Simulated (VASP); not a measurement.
Runs of VASP 6.6.1 on BaTiO3. The structure is that of space group P4/mmm (No. 123), or close to it. The cells are those of the table. 

| cell | gap on the mesh (eV) | pressure (GPa) |
| --- | --- | --- |
| a = 3.558, b = 3.558, c = 5.032 Å, 5 atoms | 1.33 | 32.7 |
| a = 4.216, b = 4.216, c = 3.584 Å, 5 atoms | (a) | 8.9 |
| a = 4.339, b = 4.339, c = 3.384 Å, 5 atoms | (c) | 18.6 |
| a = 3.759, b = 3.759, c = 4.510 Å, 5 atoms | 1.84 | 10.4 |
| a = 4.483, b = 4.483, c = 3.170 Å, 5 atoms | 1.17 | (b) |

Alike in all rows: task single point; level r2SCAN; potentials or basis VASP PAW PBE potentials, release 64 (Ba_sv, Ti_sv, O); no spin polarisation; k mesh 8 × 8 × 8; cutoff (eV) 520; smearing gaussian 0.05 eV.

Problem. Estimate the missing entries.

Solution. (a) 1.83; (b) 35.8; (c) 1.68.

Caveats: the PAW data sets were made with another functional, which shifts forces and pressure a little; spin-orbit coupling is left out, which moves the levels of the heavy elements; the stress differs along the axes, from -16 to 57 GPa (at least some runs); the stress differs along the axes, from -6 to 39 GPa (at least some runs); the stress differs along the axes, from -10 to 75 GPa (at least some runs); the stress differs along the axes, from -13 to 22 GPa (at least some runs); the stress differs along the axes, from -14 to 135 GPa (at least some runs).

A k mesh can miss the band edges, and the runs leave out spin-orbit coupling on Ba.

Timing: 5 timed runs behind this (r2SCAN single point; inputs of 5 atoms) needed 5.6 to 10 min of wall time each (median 6 min), on one MPI rank of Intel Xeon 8481C. Launch command: `mpirun -np 1 vasp_std > vasp.out`. The hosts were shared with other jobs.
